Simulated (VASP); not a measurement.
# TiO2 (P4_2/mnm) in VASP: single point with r2SCAN

Aim: the single point of TiO2 with r2SCAN.

Program: VASP 6.6.1. These are calculated values, not measurements. Logs are shortened: lines on timing, memory, paths and dates and some standing lists are left out, and cuts for length are marked.

## 1. The cell of the first run

Symmetry: P4_2/mnm, No. 136, tetragonal system. The conventional cell has a = 4.597 Å, b = 4.597 Å, c = 2.954 Å, α = 90.00°, β = 90.00°, γ = 90.00°. Within 2.6 Å of Ti (site symmetry mmm) lie 6 O at 1.95 to 1.98 Å. Within 2.6 Å of O (site symmetry m2m) lie 3 Ti at 1.95 to 1.98 Å and 1 O at 2.54 Å.

## 2. Single point, r2SCAN

Contents of POSCAR:

```
TiO2
1.0
    4.5973758617      0.0000000000      0.0000000000
    0.0000000000      4.5973758617      0.0000000000
    0.0000000000      0.0000000000      2.9542189125
Ti O
2 4
Direct
    0.0000000000      0.0000000000      0.0000000000
    0.5000000000      0.5000000000      0.5000000000
    0.3046076787      0.3046076787      0.0000000000
    0.6953923213      0.6953923213      0.0000000000
    0.1953923213      0.8046076787      0.5000000000
    0.8046076787      0.1953923213      0.5000000000
```

Contents of INCAR.step1:

```
PREC = Accurate ; ENCUT = 660
ISMEAR = 0 ; SIGMA = 0.02
LREAL = False ; LASPH = True
NELM = 120 ; NBANDS = 33
GGA = PE ; ALGO = Normal
EDIFF = 1E-5 ; LWAVE = True
LCHARG = False ; GGA_COMPAT = False
```

Contents of INCAR.step2:

```
PREC = Accurate ; ENCUT = 660
EDIFF = 1E-6 ; ISMEAR = 0
SIGMA = 0.02 ; LREAL = False
LASPH = True ; NELM = 120
ALGO = Normal ; ISIF = 2
LWAVE = False ; LCHARG = False
METAGGA = R2SCAN ; LMIXTAU = True
NBANDS = 33 ; ISTART = 1
GGA_COMPAT = False
```

Contents of KPOINTS:

```
Automatic mesh
0
Gamma
  6 6 10
```

Potentials or basis: VASP PAW PBE potentials, release 64 (Ti_sv, O).

Started as:

```
> cat potpaw_PBE.64/Ti_sv/POTCAR potpaw_PBE.64/O/POTCAR > POTCAR
> cp INCAR.step1 INCAR
> mpirun -np 1 vasp_std > vasp.out
> cp INCAR.step2 INCAR
> mpirun -np 1 vasp_std > vasp.out
```

OUTCAR:

```text
PREC = Accurate
   ENCUT = 660
   EDIFF = 1E-6
   ISMEAR = 0
   LREAL = False
   LASPH = True
   NELM = 120
   ISIF = 2
   METAGGA = R2SCAN
   ISTART = 1

 ion  position               nearest neighbor table
   1  0.000  0.000  0.000-   5 1.95   6 1.95   5 1.95   6 1.95   3 1.98   4 1.98
   2  0.500  0.500  0.500-   3 1.95   4 1.95   3 1.95   4 1.95   5 1.98   6 1.98
   3  0.305  0.305  0.000-   2 1.95   2 1.95   1 1.98
   4  0.695  0.695  0.000-   2 1.95   2 1.95   1 1.98
   5  0.195  0.805  0.500-   1 1.95   1 1.95   2 1.98
   6  0.805  0.195  0.500-   1 1.95   1 1.95   2 1.98

  LATTYP: Found a simple tetragonal cell.
 ALAT       =     4.5973758617
 C/A-ratio  =     0.6425880766

  Lattice vectors:

 A1 = (   4.5973758617,   0.0000000000,   0.0000000000)
 A2 = (   0.0000000000,   4.5973758617,   0.0000000000)
 A3 = (   0.0000000000,   0.0000000000,   2.9542189125)

Analysis of symmetry for initial positions (statically):
=====================================================================
 Subroutine PRICEL returns:
 Original cell was already a primitive cell.

 Routine SETGRP: Setting up the symmetry group for a
 simple tetragonal supercell.

 Subroutine GETGRP returns: Found 16 space group operations
 (whereof  8 operations were pure point group operations)
 out of a pool of 16 trial point group operations.

The static configuration has the point symmetry D_2h.
 The point group associated with its full space group is D_4h.

Analysis of symmetry for dynamics (positions and initial velocities):
=====================================================================
 Subroutine PRICEL returns:
 Original cell was already a primitive cell.

 Routine SETGRP: Setting up the symmetry group for a
 simple tetragonal supercell.

 Subroutine GETGRP returns: Found 16 space group operations
 (whereof  8 operations were pure point group operations)
 out of a pool of 16 trial point group operations.

The dynamic configuration has the point symmetry D_2h.
 The point group associated with its full space group is D_4h.

 Subroutine INISYM returns: Found 16 space group operations
 (whereof  8 operations are pure point group operations),
 and found     1 'primitive' translations

----------------------------------------------------------------------------------------

                                     Primitive cell

  volume of cell :      62.4400

  direct lattice vectors                    reciprocal lattice vectors
     4.597375862  0.000000000  0.000000000     0.217515389  0.000000000  0.000000000
     0.000000000  4.597375862  0.000000000     0.000000000  0.217515389  0.000000000
     0.000000000  0.000000000  2.954218913     0.000000000  0.000000000  0.338498950

  length of vectors
     4.597375862  4.597375862  2.954218913     0.217515389  0.217515389  0.338498950

  position of ions in fractional coordinates (direct lattice)
     0.000000000  0.000000000  0.000000000
     0.500000000  0.500000000  0.500000000
     0.304607679  0.304607679  0.000000000
     0.695392321  0.695392321  0.000000000
     0.195392321  0.804607679  0.500000000
     0.804607679  0.195392321  0.500000000

  ion indices of the primitive-cell ions
   primitive index   ion index
                 1           1
                 2           2
                 3           3
                 4           4
                 5           5
                 6           6

----------------------------------------------------------------------------------------

 KPOINTS: Automatic mesh

Automatic generation of k-mesh.
 Grid dimensions read from file:
 generate k-points for:    6    6   10

 Generating k-lattice:

  Cartesian coordinates                     Fractional coordinates (reciprocal lattice)
     0.036252565  0.000000000  0.000000000     0.166666667  0.000000000  0.000000000
     0.000000000  0.036252565  0.000000000     0.000000000  0.166666667  0.000000000
     0.000000000  0.000000000  0.033849895     0.000000000  0.000000000  0.100000000

  Length of vectors
     0.036252565  0.036252565  0.033849895

  Shift w.r.t. Gamma in fractional coordinates (k-lattice)
     0.000000000  0.000000000  0.000000000

 Subroutine IBZKPT returns following result:
 ===========================================

 Found     60 irreducible k-points:

 Following reciprocal coordinates:
            Coordinates               Weight
  0.000000  0.000000  0.000000      1.000000
  0.166667  0.000000  0.000000      4.000000
  0.333333  0.000000  0.000000      4.000000
  0.500000  0.000000  0.000000      2.000000
  0.166667  0.166667  0.000000      4.000000
  0.333333  0.166667  0.000000      8.000000
[... 16 lines left out ...]
  0.333333  0.000000  0.200000      8.000000
  0.500000  0.000000  0.200000      4.000000
 [... further k-points ...]
   k-points           NKPTS =     60   k-points in BZ     NKDIM =     60   number of bands    NBANDS=     33
   number of dos      NEDOS =    301   number of ions     NIONS =      6
   total plane-waves  NPLWV =  44800
   dimension x,y,z NGX =    40 NGY =   40 NGZ =   28
   dimension x,y,z NGXF=    80 NGYF=   80 NGZF=   56
   ions per type =               2   4
   NGX,Y,Z   is equivalent  to a cutoff of  14.46, 14.46, 15.76 a.u.
   NGXF,Y,Z  is equivalent  to a cutoff of  28.93, 28.93, 31.51 a.u.
 SYSTEM =  unknown system
   PREC   = accura    normal or accurate (medium, high low for compatibility)
   ISTART =      1    job   : 0-new  1-cont  2-samecut
   ICHARG =      0    charge: 1-file 2-atom 10-const
   ISPIN  =      1    spin polarized calculation?
   LNONCOLLINEAR =      F non collinear calculations
   LSORBIT =      F    spin-orbit coupling
   LASPH  =      T    aspherical Exc in radial PAW
   ENCUT  =  660.0 eV  48.51 Ry    6.96 a.u.   9.63  9.63  6.19*2*pi/ulx,y,z
   NELM   =    120;   NELMIN=  2; NELMDL=  0     # of ELM steps
   EDIFF  = 0.1E-05   stopping-criterion for ELM
   LREAL  =      F    real-space projection
   EDIFFG = 0.1E-04   stopping-criterion for IOM
   NSW    =      0    number of steps for IOM
   IBRION =     -1    ionic relax: 0-MD 1-quasi-New 2-CG
   NFREE  =      0    steps in history (QN), initial steepest desc. (CG)
   ISIF   =      2    stress and relaxation
   ISYM   =      2    0-nonsym 1-usesym 2-fastsym
   POTIM  = 0.5000    time-step for ionic-motion
   TEBEG  =    0.0;   TEEND  =   0.0 temperature during run
   PSTRESS=    0.0 pullay stress
   NELECT =      48.0000    total number of electrons
   NUPDOWN=      -1.0000    fix difference up-down
   EMIN   =  10.00;   EMAX   =-10.00  energy-range for DOS
   EFERMI =   0.00;   METHOD = LEGACY
   ISMEAR =     0;   SIGMA  =   0.02  broadening in eV -4-tet -1-fermi 0-gaus
   EFERMI_NEDOS =   21; number of points for ismear=-14 and -15
   IALGO  =     38    algorithm
   IMIX   =      4    mixing-type and parameters
     AMIX     =   0.40;   BMIX     =  1.00
     AMIX_MAG =   1.60;   BMIX_MAG =  1.00
  volume/ion in A,a.u.               =      10.41        70.23
  Fermi-wavevector in a.u.,A,eV,Ry     =   1.499688  2.834000 30.600388  2.249065
  Thomas-Fermi vector in A             =   2.611286
   LORBIT       =      0    0 simple, 1 ext, 2 COOP (PROOUT), +10 PAW based schemes
   METAGGA = R2SCAN    functional components
   LHFCALC =     F    Hartree Fock is set to
   AEXX    =    0.0000 exact exchange contribution
   IVDW    =     0    specifies the selected vdW correction
   LEPSILON=     F    determine dielectric tensor
   LRPA    =     F    only Hartree local field effects (RPA)
 non-spin polarized calculation
 Gauss-broadening in eV      SIGMA  =   0.02
  energy-cutoff  :      660.00
  volume of cell :       62.44
 maximum number of plane-waves:      2441
 NGX is ok and might be reduce to    40
   NGX = 19   NGY = 19   NGZ = 13

 number of electron      48.0000000 magnetization

 Free energy of the ion-electron system (eV)
  ---------------------------------------------------
  ext. energy  EPLUGINS =         0.00000000
  ---------------------------------------------------
  free energy    TOTEN  =       -69.81589189 eV

  energy without entropy =      -69.81589189  energy(sigma->0) =      -69.81589189

 E-fermi :   4.6898     XC(G=0): -12.1526

 val. band max:        4.5355742996   @ k =   0.0000   0.0000   0.0000
 cond. band min:       6.7638742210   @ k =   0.0000   0.0000   0.0000
 fundamental gap:      2.2282999214
 Fermi energy:         4.6898338108

 k-point     1 :       0.0000    0.0000    0.0000
  band No.  band energies     occupation
      1     -54.6085      2.00000
      2     -54.5907      2.00000
      3     -29.8751      2.00000
      4     -29.8751      2.00000
      5     -29.6972      2.00000
      6     -29.6972      2.00000
[... 25 lines left out ...]
     32      11.5170      0.00000
     33      11.5170      0.00000

 k-point     2 :       0.1667    0.0000    0.0000
  band No.  band energies     occupation
      1     -54.6073      2.00000
      2     -54.5919      2.00000
      3     -29.8656      2.00000
      4     -29.8648      2.00000
      5     -29.7087      2.00000
      6     -29.7078      2.00000
[... 25 lines left out ...]
     32      11.4187      0.00000
     33      11.4392      0.00000

 k-point     3 :       0.3333    0.0000    0.0000
  band No.  band energies     occupation
      1     -54.6040      2.00000
      2     -54.5951      2.00000
      3     -29.8404      2.00000
      4     -29.8382      2.00000
      5     -29.7374      2.00000
      6     -29.7352      2.00000
[... 25 lines left out ...]
     32      11.2210      0.00000
     33      11.2607      0.00000

 k-point     4 :       0.5000    0.0000    0.0000
  band No.  band energies     occupation
      1     -54.5996      2.00000
      2     -54.5996      2.00000
      3     -29.8184      2.00000
      4     -29.8184      2.00000
      5     -29.7583      2.00000
      6     -29.7583      2.00000
[... 25 lines left out ...]
     32      10.9872      0.00000
     33      11.1394      0.00000

 k-point     5 :       0.1667    0.1667    0.0000
  band No.  band energies     occupation
      1     -54.6063      2.00000
      2     -54.5929      2.00000
      3     -29.8782      2.00000
      4     -29.8369      2.00000
      5     -29.7381      2.00000
      6     -29.6953      2.00000
[... 604 lines left out ...]
 k-point    22 :       0.1667    0.0000    0.2000
  band No.  band energies     occupation
      1     -54.5916      2.00000
      2     -54.5791      2.00000
      3     -29.8391      2.00000
      4     -29.8238      2.00000
      5     -29.8028      2.00000
      6     -29.7980      2.00000
[... 25 lines left out ...]
     32      10.8034      0.00000
     33      11.0055      0.00000

 k-point    23 :       0.3333    0.0000    0.2000
  band No.  band energies     occupation
      1     -54.5889      2.00000
      2     -54.5817      2.00000
      3     -29.8406      2.00000
      4     -29.8197      2.00000
      5     -29.7947      2.00000
      6     -29.7799      2.00000
[... 25 lines left out ...]
     32      10.3967      0.00000
     33      11.0131      0.00000

 k-point    24 :       0.5000    0.0000    0.2000
  band No.  band energies     occupation
      1     -54.5853      2.00000
      2     -54.5853      2.00000
      3     -29.8320      2.00000
      4     -29.8320      2.00000
      5     -29.7752      2.00000
      6     -29.7752      2.00000
[... 25 lines left out ...]
     32      10.1952      0.00000
     33      11.4195      0.00000

 [... further k-points ...]
[... 5 lines left out ...]
  --------------------------------------------------------------------------------------
  -------------------------------------------------------------------------------------
  Total        0.2555342      0.2555342      0.5032814     -0.0000000      0.0000000      0.0000000
  in kB        6.5568740      6.5568740     12.9139401     -0.0000000      0.0000000      0.0000000
  external PRESSURE =       8.6758960 kB  Pullay stress =       0.0000000 kB

 VOLUME and BASIS-vectors are now :
 -----------------------------------------------------------------------------
  energy-cutoff  :      660.00
  volume of cell :       62.44
      direct lattice vectors                 reciprocal lattice vectors
     4.597375862  0.000000000  0.000000000     0.217515389  0.000000000  0.000000000
     0.000000000  4.597375862  0.000000000     0.000000000  0.217515389  0.000000000
     0.000000000  0.000000000  2.954218913     0.000000000  0.000000000  0.338498950

 POSITION                                       TOTAL-FORCE (eV/Angst)
 -----------------------------------------------------------------------------------
      0.00000      0.00000      0.00000        -0.000000      0.000000     -0.000000
      2.29869      2.29869      1.47711        -0.000000      0.000000     -0.000000
      1.40040      1.40040      0.00000        -0.018298     -0.018298      0.000000
      3.19698      3.19698      0.00000         0.018298      0.018298     -0.000000
      0.89829      3.69908      1.47711         0.018298     -0.018298     -0.000000
      3.69908      0.89829      1.47711        -0.018298      0.018298     -0.000000
 -----------------------------------------------------------------------------------
    total drift:                                0.000000      0.000000     -0.000000

  FREE ENERGIE OF THE ION-ELECTRON SYSTEM (eV)
  ---------------------------------------------------
  free  energy   TOTEN  =       -69.8158918905 eV

  energy  without entropy=      -69.8158918905  energy(sigma->0) =      -69.81589189
```

It took 11 min on 1 thread of Oxide Virtual Turin-like, shared host; peak memory 0.27 GiB.

What came out:

```
Free energy            : -69.8159 eV
Pressure               : 0.9 GPa
Largest force          : 0.026 eV/Å
Band gap on the k mesh : 2.23 eV
```

Forces on the atoms (eV/Å):
```
Ti   0.000  0.000  0.000
Ti   0.000  0.000  0.000
O   -0.018 -0.018  0.000
O    0.018  0.018  0.000
O    0.018 -0.018  0.000
O   -0.018  0.018  0.000
```

Caveat: the PAW data sets were made with another functional, which shifts forces and pressure a little. A k mesh can miss the band edges.
